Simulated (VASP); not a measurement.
# CoSi (NiAs type) (P6_3/mmc) in VASP: notebook

Runs on CoSi (NiAs type). Level: PBE. Tasks: single point.

Program: VASP 6.6.1. These are calculated values, not measurements. Logs are shortened: lines on timing, memory, paths and dates and some standing lists are left out, and cuts for length are marked.

## Step 1: The cell of the first run

The structure is hexagonal, space group P6_3/mmc (No. 194). Conventional cell: a = 3.089 Å, b = 3.089 Å, c = 4.814 Å, α = 90.00°, β = 90.00°, γ = 120.00°. Within 2.8 Å of Co (site symmetry -3m) lie 6 Si at 2.15 Å and 2 Co at 2.41 Å. Si (site symmetry -6m2) has 6 Co at 2.15 Å within 2.8 Å.

## Step 2: Single point, PBE

Contents of INCAR:

```
SYSTEM = CoSi
PREC = Accurate
ENCUT = 520
EDIFF = 1E-6
ISMEAR = -1
SIGMA = 0.08
LREAL = .False.
LASPH = .True.
NELM = 80
ALGO = Normal
ISIF = 2
LWAVE = .False.
LCHARG = .False.
GGA = PE
NBANDS = 21
```

Contents of KPOINTS:

```
regular mesh
0
Gamma
  12 12 7
  0 0 0
```

Contents of POSCAR:

```
CoSi
1.0
    3.0887481909      0.0000000000      0.0000000000
   -1.5443740954      2.6749343992      0.0000000000
    0.0000000000      0.0000000000      4.8137612518
Co Si
2 2
Direct
    0.0000000000      0.0000000000      0.0000000000
    0.0000000000      0.0000000000      0.5000000000
    0.3333333333      0.6666666667      0.2500000000
    0.6666666667      0.3333333333      0.7500000000
```

Potentials or basis: VASP PAW PBE potentials, release 64 (Co, Si).

Launch:

```bash
> cat potpaw_PBE.64/Co/POTCAR potpaw_PBE.64/Si/POTCAR > POTCAR
> mpirun -np 1 vasp_std > vasp.out
```

OUTCAR:

```text
SYSTEM = CoSi
   PREC = Accurate
   ENCUT = 520
   EDIFF = 1E-6
   ISMEAR = -1
   LREAL = .False.
   LASPH = .True.
   NELM = 80
   ISIF = 2
   GGA = PE

 ion  position               nearest neighbor table
   1  0.000  0.000  0.000-   3 2.15   4 2.15   3 2.15   4 2.15   4 2.15   3 2.15   2 2.41   2 2.41

   2  0.000  0.000  0.500-   3 2.15   4 2.15   3 2.15   4 2.15   4 2.15   3 2.15   1 2.41   1 2.41

   3  0.333  0.667  0.250-   1 2.15   2 2.15   1 2.15   2 2.15   1 2.15   2 2.15   4 3.00   4 3.00
                             4 3.00   4 3.00   4 3.00   4 3.00
   4  0.667  0.333  0.750-   1 2.15   2 2.15   1 2.15   2 2.15   1 2.15   2 2.15   3 3.00   3 3.00
                             3 3.00   3 3.00   3 3.00   3 3.00

  LATTYP: Found a hexagonal cell.
 ALAT       =     3.0887481909
 C/A-ratio  =     1.5584829045

  Lattice vectors:

 A1 = (   3.0887481909,   0.0000000000,   0.0000000000)
 A2 = (  -1.5443740954,   2.6749343992,   0.0000000000)
 A3 = (   0.0000000000,   0.0000000000,   4.8137612518)

Analysis of symmetry for initial positions (statically):
=====================================================================
 Subroutine PRICEL returns:
 Original cell was already a primitive cell.

 Routine SETGRP: Setting up the symmetry group for a
 hexagonal supercell.

 Subroutine GETGRP returns: Found 24 space group operations
 (whereof 12 operations were pure point group operations)
 out of a pool of 24 trial point group operations.

The static configuration has the point symmetry D_3d.
 The point group associated with its full space group is D_6h.

Analysis of symmetry for dynamics (positions and initial velocities):
=====================================================================
 Subroutine PRICEL returns:
 Original cell was already a primitive cell.

 Routine SETGRP: Setting up the symmetry group for a
 hexagonal supercell.

 Subroutine GETGRP returns: Found 24 space group operations
 (whereof 12 operations were pure point group operations)
 out of a pool of 24 trial point group operations.

The dynamic configuration has the point symmetry D_3d.
 The point group associated with its full space group is D_6h.

 Subroutine INISYM returns: Found 24 space group operations
 (whereof 12 operations are pure point group operations),
 and found     1 'primitive' translations

----------------------------------------------------------------------------------------

                                     Primitive cell

  volume of cell :      39.7723

  direct lattice vectors                    reciprocal lattice vectors
     3.088748191  0.000000000  0.000000000     0.323755754  0.186920472  0.000000000
    -1.544374095  2.674934399  0.000000000     0.000000000  0.373840944  0.000000000
     0.000000000  0.000000000  4.813761252     0.000000000  0.000000000  0.207737764

  length of vectors
     3.088748191  3.088748191  4.813761252     0.373840944  0.373840944  0.207737764

  position of ions in fractional coordinates (direct lattice)
     0.000000000  0.000000000  0.000000000
     0.000000000  0.000000000  0.500000000
     0.333333333  0.666666667  0.250000000
     0.666666667  0.333333333  0.750000000

  ion indices of the primitive-cell ions
   primitive index   ion index
                 1           1
                 2           2
                 3           3
                 4           4

----------------------------------------------------------------------------------------

 KPOINTS: regular mesh

Automatic generation of k-mesh.
 Grid dimensions read from file:
 generate k-points for:   12   12    7

 Generating k-lattice:

  Cartesian coordinates                     Fractional coordinates (reciprocal lattice)
     0.026979646  0.015576706  0.000000000     0.083333333  0.000000000  0.000000000
     0.000000000  0.031153412  0.000000000     0.000000000  0.083333333  0.000000000
     0.000000000  0.000000000  0.029676823     0.000000000  0.000000000  0.142857143

  Length of vectors
     0.031153412  0.031153412  0.029676823

  Shift w.r.t. Gamma in fractional coordinates (k-lattice)
     0.000000000  0.000000000  0.000000000

 Subroutine IBZKPT returns following result:
 ===========================================

 Found     76 irreducible k-points:

 Following reciprocal coordinates:
            Coordinates               Weight
  0.000000  0.000000  0.000000      1.000000
  0.083333 -0.000000  0.000000      6.000000
  0.166667 -0.000000  0.000000      6.000000
  0.250000 -0.000000  0.000000      6.000000
  0.333333 -0.000000  0.000000      6.000000
  0.416667 -0.000000  0.000000      6.000000
[... 16 lines left out ...]
  0.250000 -0.000000  0.142857     12.000000
  0.333333 -0.000000  0.142857     12.000000
 [... further k-points ...]
   k-points           NKPTS =     76   k-points in BZ     NKDIM =     76   number of bands    NBANDS=     21
   number of dos      NEDOS =    301   number of ions     NIONS =      4
   total plane-waves  NPLWV =  20736
   dimension x,y,z NGX =    24 NGY =   24 NGZ =   36
   dimension x,y,z NGXF=    48 NGYF=   48 NGZF=   72
   ions per type =               2   2
   NGX,Y,Z   is equivalent  to a cutoff of  12.92, 12.92, 12.43 a.u.
   NGXF,Y,Z  is equivalent  to a cutoff of  25.84, 25.84, 24.87 a.u.
 SYSTEM =  CoSi
   PREC   = accura    normal or accurate (medium, high low for compatibility)
   ISTART =      0    job   : 0-new  1-cont  2-samecut
   ICHARG =      2    charge: 1-file 2-atom 10-const
   ISPIN  =      1    spin polarized calculation?
   LNONCOLLINEAR =      F non collinear calculations
   LSORBIT =      F    spin-orbit coupling
   LASPH  =      T    aspherical Exc in radial PAW
   ENCUT  =  520.0 eV  38.22 Ry    6.18 a.u.   5.74  5.74  8.95*2*pi/ulx,y,z
   NELM   =     80;   NELMIN=  2; NELMDL= -5     # of ELM steps
   EDIFF  = 0.1E-05   stopping-criterion for ELM
   LREAL  =      F    real-space projection
   EDIFFG = 0.1E-04   stopping-criterion for IOM
   NSW    =      0    number of steps for IOM
   IBRION =     -1    ionic relax: 0-MD 1-quasi-New 2-CG
   NFREE  =      0    steps in history (QN), initial steepest desc. (CG)
   ISIF   =      2    stress and relaxation
   ISYM   =      2    0-nonsym 1-usesym 2-fastsym
   POTIM  = 0.5000    time-step for ionic-motion
   TEBEG  =    0.0;   TEEND  =   0.0 temperature during run
   PSTRESS=    0.0 pullay stress
   NELECT =      26.0000    total number of electrons
   NUPDOWN=      -1.0000    fix difference up-down
   EMIN   =  10.00;   EMAX   =-10.00  energy-range for DOS
   EFERMI =   0.00;   METHOD = LEGACY
   ISMEAR =    -1;   SIGMA  =   0.08  broadening in eV -4-tet -1-fermi 0-gaus
   EFERMI_NEDOS =   21; number of points for ismear=-14 and -15
   IALGO  =     38    algorithm
   IMIX   =      4    mixing-type and parameters
     AMIX     =   0.40;   BMIX     =  1.00
     AMIX_MAG =   1.60;   BMIX_MAG =  1.00
  volume/ion in A,a.u.               =       9.94        67.10
  Fermi-wavevector in a.u.,A,eV,Ry     =   1.420821  2.684961 27.466502  2.018731
  Thomas-Fermi vector in A             =   2.541695
   LORBIT       =      0    0 simple, 1 ext, 2 COOP (PROOUT), +10 PAW based schemes
   GGA     = PE    functional components
   LHFCALC =     F    Hartree Fock is set to
   AEXX    =    0.0000 exact exchange contribution
   IVDW    =     0    specifies the selected vdW correction
   LEPSILON=     F    determine dielectric tensor
   LRPA    =     F    only Hartree local field effects (RPA)
 non-spin polarized calculation
  energy-cutoff  :      520.00
  volume of cell :       39.77
 maximum number of plane-waves:      1090
 NGX is ok and might be reduce to    24
   NGX = 11   NGY = 11   NGZ = 17

 number of electron      25.9999989 magnetization

 Free energy of the ion-electron system (eV)
  ---------------------------------------------------
  ext. energy  EPLUGINS =         0.00000000
  ---------------------------------------------------
  free energy    TOTEN  =       -24.79735497 eV

  energy without entropy =      -24.76381673  energy(sigma->0) =      -24.78058585

 E-fermi :  13.2971     XC(G=0): -13.2261

 val. band max:       13.2380402230   @ k =   0.5000  -0.0000   0.0000
 cond. band min:      13.3157931442   @ k =   0.2500   0.0833   0.0000
 fundamental gap:      0.0777529211
 Fermi energy:        13.2970676727

 k-point     1 :       0.0000    0.0000    0.0000
  band No.  band energies     occupation
      1      -0.6050      2.00000
      2       5.1318      2.00000
      3       5.5328      2.00000
      4       9.0729      2.00000
      5       9.0808      2.00000
      6       9.0808      2.00000
[... 13 lines left out ...]
     20      22.4569      0.00000
     21      22.4569      0.00000

 k-point     2 :       0.0833   -0.0000    0.0000
  band No.  band energies     occupation
      1      -0.4577      2.00000
      2       5.1674      2.00000
      3       5.6813      2.00000
      4       9.0360      2.00000
      5       9.0723      2.00000
      6       9.1036      2.00000
[... 13 lines left out ...]
     20      23.0395      0.00000
     21      23.0439      0.00000

 k-point     3 :       0.1667   -0.0000    0.0000
  band No.  band energies     occupation
      1      -0.0201      2.00000
      2       5.2649      2.00000
      3       6.1175      2.00000
      4       8.8167      2.00000
      5       9.0579      2.00000
      6       9.1388      2.00000
[... 13 lines left out ...]
     20      23.6627      0.00000
     21      24.3237      0.00000
[... 457 lines left out ...]
 k-point    23 :       0.2500   -0.0000    0.1429
  band No.  band energies     occupation
      1       0.8212      2.00000
      2       4.6976      2.00000
      3       7.3582      2.00000
      4       8.3935      2.00000
      5       9.1027      2.00000
      6       9.2013      2.00000
[... 13 lines left out ...]
     20      22.2821      0.00000
     21      23.4134      0.00000

 k-point    24 :       0.3333   -0.0000    0.1429
  band No.  band energies     occupation
      1       1.7791      2.00000
      2       5.0984      2.00000
      3       7.2092      2.00000
      4       7.9647      2.00000
      5       9.0742      2.00000
      6       9.1358      2.00000
[... 13 lines left out ...]
     20      21.9754      0.00000
     21      23.2486      0.00000

 [... further k-points ...]

------------------------ aborting loop because EDIFF is reached ----------------------------------------

  FORCE on cell =-STRESS in cart. coord.  units (eV):
  Direction    XX          YY          ZZ          XY          YZ          ZX
  --------------------------------------------------------------------------------------
  -------------------------------------------------------------------------------------
  Total       15.8623418     15.8623418     15.9211523      0.0000000      0.0000000      0.0000000
  in kB      638.9953512    638.9953512    641.3644642      0.0000000      0.0000000      0.0000000
  external PRESSURE =     639.7850555 kB  Pullay stress =       0.0000000 kB

 VOLUME and BASIS-vectors are now :
 -----------------------------------------------------------------------------
  energy-cutoff  :      520.00
  volume of cell :       39.77
      direct lattice vectors                 reciprocal lattice vectors
     3.088748191  0.000000000  0.000000000     0.323755754  0.186920472  0.000000000
    -1.544374095  2.674934399  0.000000000     0.000000000  0.373840944  0.000000000
     0.000000000  0.000000000  4.813761252     0.000000000  0.000000000  0.207737764

 POSITION                                       TOTAL-FORCE (eV/Angst)
 -----------------------------------------------------------------------------------
      0.00000      0.00000      0.00000         0.000000      0.000000     -0.000000
      0.00000      0.00000      2.40688         0.000000      0.000000     -0.000000
     -0.00000      1.78329      1.20344         0.000000      0.000000      0.000000
      1.54437      0.89164      3.61032        -0.000000     -0.000000      0.000000
 -----------------------------------------------------------------------------------
    total drift:                               -0.000000      0.000000      0.000000

  FREE ENERGIE OF THE ION-ELECTRON SYSTEM (eV)
  ---------------------------------------------------
  free  energy   TOTEN  =       -24.7973549695 eV

  energy  without entropy=      -24.7638167341  energy(sigma->0) =      -24.78058585
```

Wall time 19 s (1 thread of Intel Xeon 6975P-C (Granite Rapids), shared host); peak memory 0.19 GiB.

Results:

| Property | Result |
| --- | --- |
| Free energy | -24.7974 eV |
| Pressure | 64.0 GPa |
| Band gap on the k mesh | zero (bands 13 and 14 overlap by 3.31 eV) |

Stress tensor (GPa, compression positive):
```
63.90  0.00  0.00
 0.00 63.90  0.00
 0.00  0.00 64.14
```

Caveat: the cell stands under pressure; the run has no spin polarisation.

## Step 3: Single point, PBE (9.94 Å³/atom)

Contents of INCAR:

```
ALGO = Normal ; EDIFF = 1E-6
ENCUT = 520 ; GGA = PE
ISIF = 2 ; ISMEAR = -1
LASPH = T ; LCHARG = F
LREAL = F ; LWAVE = F
NBANDS = 21 ; NELM = 80
PREC = Accurate ; SIGMA = 0.08
```

Contents of KPOINTS:

```
k-points
0
Gamma
  12 12 7
```

POSCAR is that of step 2.

Potentials or basis: VASP PAW PBE potentials, release 64 (Co, Si).

Launch:

```bash
> cat potpaw_PBE.64/Co/POTCAR potpaw_PBE.64/Si/POTCAR > POTCAR
> mpirun -np 1 vasp_std > vasp.out
```

Wall time 18 s (1 thread of Intel Xeon 6975P-C (Granite Rapids), shared host); peak memory 0.18 GiB.

The run converged. Its results:

- Free energy: -24.7974 eV
- Pressure: 64.0 GPa
- Band gap on the k mesh: zero (bands 13 and 14 overlap by 3.31 eV)

Stress tensor (GPa, compression positive):
```
63.90  0.00  0.00
 0.00 63.90  0.00
 0.00  0.00 64.14
```

Levels at points of the mesh, in eV from the Fermi level:
| k point | band 10 | band 11 | band 12 | band 13 | band 14 | band 15 | band 16 | band 17 |
| --- | --- | --- | --- | --- | --- | --- | --- | --- |
| (0.00, 0.00, 0.00) | -2.66 | -1.03 | -1.03 | 1.23 | 4.72 | 4.72 | 6.82 | 7.45 |
| (0.50, 0.00, 0.00) | -1.59 | -1.49 | -1.09 | -0.95 | -0.66 | -0.06 | 3.49 | 3.87 |

Caveat: the cell stands under pressure; the run has no spin polarisation. Spin polarisation is off, so any magnetic state and its effect on volume and gap are missing.
